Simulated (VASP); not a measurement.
# CdS (P6_3mc) in VASP: single point with PBE0

Aim: the single point of CdS with PBE0.

Everything below comes from runs of VASP 6.6.1. Logs are shortened: lines on timing, memory, paths and dates and some standing lists are left out, and cuts for length are marked.

## (1) The cell of the first run

It takes space group P6_3mc (No. 186, hexagonal). Conventional cell: a = 4.165 Å, b = 4.165 Å, c = 6.766 Å, α = 90.00°, β = 90.00°, γ = 120.00°. Cd (site symmetry 3m) has 4 S at 2.54 to 2.55 Å within 3.4 Å. Within 3.4 Å of S (site symmetry 3m) lie 4 Cd at 2.54 to 2.55 Å.

## (2) Single point, PBE0

The input, POSCAR:

```
CdS
1.0
    4.1646012805      0.0000000000      0.0000000000
   -2.0823006403      3.6066505056      0.0000000000
    0.0000000000      0.0000000000      6.7660104844
Cd S
2 2
Direct
    0.3333333333      0.6666666667     -0.0009631161
    0.6666666667      0.3333333333      0.4990368839
    0.3333333333      0.6666666667      0.3759631161
    0.6666666667      0.3333333333      0.8759631161
```

The input, INCAR.step1:

```
PREC = Accurate
ENCUT = 520
EDIFF = 1E-5
ISMEAR = 0
SIGMA = 0.01
LREAL = False
LASPH = True
NELM = 80
ALGO = Normal
ISIF = 2
LWAVE = True
NBANDS = 26
GGA = PE
KPAR = 4
```

The input, INCAR.step2:

```
PREC = Accurate
ENCUT = 520
EDIFF = 1E-6
ISMEAR = 0
SIGMA = 0.01
LREAL = False
LASPH = True
NELM = 80
ALGO = Normal
ISIF = 2
LWAVE = False
LCHARG = True
GGA = PE
LHFCALC = True
AEXX = 0.25
PRECFOCK = Normal
LVHAR = True
NBANDS = 26
ISTART = 1
KPAR = 4
```

The input, KPOINTS:

```
Automatic mesh
0
Gamma
  6 6 4
```

Potentials or basis: VASP PAW PBE potentials, release 64 (Cd, S).

Run with:

```console
$ cat potpaw_PBE.64/Cd/POTCAR potpaw_PBE.64/S/POTCAR > POTCAR
$ cp INCAR.step1 INCAR
$ mpirun -np 4 vasp_std > vasp.out
$ cp INCAR.step2 INCAR
$ mpirun -np 4 vasp_std > vasp.out
```

OUTCAR:

```text
PREC = Accurate
   ENCUT = 520
   EDIFF = 1E-6
   ISMEAR = 0
   LREAL = False
   LASPH = True
   NELM = 80
   ISIF = 2
   GGA = PE
   LHFCALC = True
   AEXX = 0.25
   PRECFOCK = Normal
   ISTART = 1

 ion  position               nearest neighbor table
   1  0.333  0.667  0.999-   4 2.54   4 2.54   4 2.54   3 2.55
   2  0.667  0.333  0.499-   3 2.54   3 2.54   3 2.54   4 2.55
   3  0.333  0.667  0.376-   2 2.54   2 2.54   2 2.54   1 2.55
   4  0.667  0.333  0.876-   1 2.54   1 2.54   1 2.54   2 2.55

  LATTYP: Found a hexagonal cell.
 ALAT       =     4.1646012805
 C/A-ratio  =     1.6246478423

  Lattice vectors:

 A1 = (   4.1646012805,   0.0000000000,   0.0000000000)
 A2 = (  -2.0823006403,   3.6066505056,   0.0000000000)
 A3 = (   0.0000000000,   0.0000000000,   6.7660104844)

Analysis of symmetry for initial positions (statically):
=====================================================================
 Subroutine PRICEL returns:
 Original cell was already a primitive cell.

 Routine SETGRP: Setting up the symmetry group for a
 hexagonal supercell.

 Subroutine GETGRP returns: Found 12 space group operations
 (whereof  6 operations were pure point group operations)
 out of a pool of 24 trial point group operations.

The static configuration has the point symmetry C_3v.
 The point group associated with its full space group is C_6v.

Analysis of symmetry for dynamics (positions and initial velocities):
=====================================================================
 Subroutine PRICEL returns:
 Original cell was already a primitive cell.

 Routine SETGRP: Setting up the symmetry group for a
 hexagonal supercell.

 Subroutine GETGRP returns: Found 12 space group operations
 (whereof  6 operations were pure point group operations)
 out of a pool of 24 trial point group operations.

The dynamic configuration has the point symmetry C_3v.
 The point group associated with its full space group is C_6v.

 Subroutine INISYM returns: Found 12 space group operations
 (whereof  6 operations are pure point group operations),
 and found     1 'primitive' translations

----------------------------------------------------------------------------------------
[... 96 lines left out ...]
   NSW    =      0    number of steps for IOM
   IBRION =     -1    ionic relax: 0-MD 1-quasi-New 2-CG
   NFREE  =      0    steps in history (QN), initial steepest desc. (CG)
   ISIF   =      2    stress and relaxation
   ISYM   =      3    0-nonsym 1-usesym 2-fastsym
   POTIM  = 0.5000    time-step for ionic-motion
   TEBEG  =    0.0;   TEEND  =   0.0 temperature during run
   PSTRESS=    0.0 pullay stress
   NELECT =      36.0000    total number of electrons
   NUPDOWN=      -1.0000    fix difference up-down
   EMIN   =  10.00;   EMAX   =-10.00  energy-range for DOS
   EFERMI =   0.00;   METHOD = LEGACY
   ISMEAR =     0;   SIGMA  =   0.01  broadening in eV -4-tet -1-fermi 0-gaus
   EFERMI_NEDOS =   21; number of points for ismear=-14 and -15
   IALGO  =     38    algorithm
   IMIX   =      1    mixing-type and parameters
     AMIX     =   0.40;   BMIX     =  1.00
     AMIX_MAG =   1.60;   BMIX_MAG =  1.00
  volume/ion in A,a.u.               =      25.41       171.45
  Fermi-wavevector in a.u.,A,eV,Ry     =   1.158348  2.188960 18.255881  1.341769
  Thomas-Fermi vector in A             =   2.294951
   LORBIT       =      0    0 simple, 1 ext, 2 COOP (PROOUT), +10 PAW based schemes
   GGA     = PE    functional components
   LHFCALC =     T    Hartree Fock is set to
   PRECFOCK=normal    Normal, Fast or Accurate (Low or Medium for compatibility)
   ENCUT4O =  -1.0   cutoff for four orbital integrals eV
   NKREDX  =     1    reduce k-point grid by
   NKREDY  =     1    reduce k-point grid by
   NKREDZ  =     1    reduce k-point grid by
   AEXX    =    0.2500 exact exchange contribution
   HFSCREEN=    0.0000 screening length (either q_TF or 0.3 A-1)
   HFSCREENC=   0.0000 screening length for correlation (either q_TF or 0.3 A-1)
   ENCUTFOCK=  -1.0 apply spherical cutoff to Coloumb kernel
   IVDW    =     0    specifies the selected vdW correction
   LEPSILON=     F    determine dielectric tensor
   LRPA    =     F    only Hartree local field effects (RPA)
 non-spin polarized calculation
 Gauss-broadening in eV      SIGMA  =   0.01
  energy-cutoff  :      520.00
  volume of cell :      101.63
 maximum number of plane-waves:      2786
 NGX is ok and might be reduce to    32

 number of electron      35.9999998 magnetization

 Free energy of the ion-electron system (eV)
  ---------------------------------------------------
  ext. energy  EPLUGINS =         0.00000000
  ---------------------------------------------------
  free energy    TOTEN  =       -16.38009943 eV

  energy without entropy =      -16.38009943  energy(sigma->0) =      -16.38009943

 E-fermi :   0.2005     XC(G=0):  -7.1276

 val. band max:        0.0921408531   @ k =   0.0000   0.0000   0.0000
 cond. band min:       2.9427214195   @ k =   0.0000   0.0000   0.0000
 fundamental gap:      2.8505805664
 Fermi energy:         0.2005076238

 k-point     1 :       0.0000    0.0000    0.0000
  band No.  band energies     occupation
      1     -13.3880      2.00000
      2     -12.9470      2.00000
      3      -8.7136      2.00000
      4      -8.7074      2.00000
      5      -8.7074      2.00000
      6      -8.6267      2.00000
[... 598 lines left out ...]
     25      11.2836      0.00000
     26      11.2836      0.00000

------------------------ aborting loop because EDIFF is reached ----------------------------------------

  FORCE on cell =-STRESS in cart. coord.  units (eV):
  Direction    XX          YY          ZZ          XY          YZ          ZX
  --------------------------------------------------------------------------------------
  -------------------------------------------------------------------------------------
  Total        0.2092387      0.2092387      0.2108056     -0.0000000      0.0000000      0.0000000
  in kB        3.2986974      3.2986974      3.3233998     -0.0000000      0.0000000      0.0000000
  external PRESSURE =       3.3069315 kB  Pullay stress =       0.0000000 kB

 VOLUME and BASIS-vectors are now :
 -----------------------------------------------------------------------------
  energy-cutoff  :      520.00
  volume of cell :      101.63
      direct lattice vectors                 reciprocal lattice vectors
     4.164601281  0.000000000  0.000000000     0.240119025  0.138632784  0.000000000
    -2.082300640  3.606650506  0.000000000     0.000000000  0.277265568  0.000000000
     0.000000000  0.000000000  6.766010484     0.000000000  0.000000000  0.147797584

 POSITION                                       TOTAL-FORCE (eV/Angst)
 -----------------------------------------------------------------------------------
     -0.00000      2.40443      6.75949         0.000000      0.000000     -0.001176
      2.08230      1.20222      3.37649        -0.000000     -0.000000     -0.001176
     -0.00000      2.40443      2.54377        -0.000000     -0.000000      0.001176
      2.08230      1.20222      5.92678        -0.000000     -0.000000      0.001176
 -----------------------------------------------------------------------------------
    total drift:                                0.000000     -0.000010     -0.000978

  FREE ENERGIE OF THE ION-ELECTRON SYSTEM (eV)
  ---------------------------------------------------
  free  energy   TOTEN  =       -16.3800994337 eV

  energy  without entropy=      -16.3800994337  energy(sigma->0) =      -16.38009943
```

OUTCAR.step1:

```text
PREC = Accurate
   ENCUT = 520
   EDIFF = 1E-5
   ISMEAR = 0
   LREAL = False
[... 835 lines left out ...]
     -0.00000      2.40443      6.75949         0.000000      0.000000      0.002026
      2.08230      1.20222      3.37649        -0.000000      0.000000      0.002026
     -0.00000      2.40443      2.54377        -0.000000      0.000000     -0.002026
      2.08230      1.20222      5.92678        -0.000000     -0.000000     -0.002026
 -----------------------------------------------------------------------------------
    total drift:                               -0.000000     -0.000000     -0.000982

  FREE ENERGIE OF THE ION-ELECTRON SYSTEM (eV)
  ---------------------------------------------------
  free  energy   TOTEN  =       -12.2814834225 eV

  energy  without entropy=      -12.2814834225  energy(sigma->0) =      -12.28148342
```

OSZICAR.step1:

```text
N       E                     dE             d eps       ncg     rms          rms(c)
DAV:   1     0.247720348733E+03    0.24772E+03   -0.17258E+04  1092   0.126E+03
DAV:   2     0.525844582120E+00   -0.24719E+03   -0.23840E+03  1180   0.319E+02
DAV:   3    -0.132299804575E+02   -0.13756E+02   -0.13667E+02  1318   0.750E+01
DAV:   4    -0.133722330957E+02   -0.14225E+00   -0.14212E+00  1234   0.739E+00
DAV:   5    -0.133744322269E+02   -0.21991E-02   -0.21990E-02  1304   0.921E-01    0.109E+01
DAV:   6    -0.123040703069E+02    0.10704E+01   -0.19157E+00  1446   0.141E+01    0.868E+00
DAV:   7    -0.122847575850E+02    0.19313E-01   -0.70669E-01  1146   0.447E+00    0.397E+00
DAV:   8    -0.122823716590E+02    0.23859E-02   -0.82350E-02  1180   0.283E+00    0.521E-01
DAV:   9    -0.122810954772E+02    0.12762E-02   -0.14005E-02  1204   0.145E+00    0.149E-01
DAV:  10    -0.122813256396E+02   -0.23016E-03   -0.11958E-03  1176   0.341E-01    0.116E-01
DAV:  11    -0.122814872737E+02   -0.16163E-03   -0.28905E-04  1222   0.119E-01    0.820E-02
DAV:  12    -0.122814811516E+02    0.61221E-05   -0.14629E-04  1152   0.923E-02    0.152E-02
DAV:  13    -0.122814834225E+02   -0.22709E-05   -0.17772E-05  1042   0.268E-02
   1 F= -.12281483E+02 E0= -.12281483E+02  d E =-.231323E-32
```

Wall time 29 min (4 MPI ranks of Intel Xeon 6975P-C (Granite Rapids), shared host); peak memory 0.3 GiB.

What came out:

* Free energy: -16.3801 eV
* Pressure: 0.3 GPa
* Band gap on the k mesh: 2.85 eV

Caveat: the PAW data sets were made with another functional, which shifts forces and pressure a little.
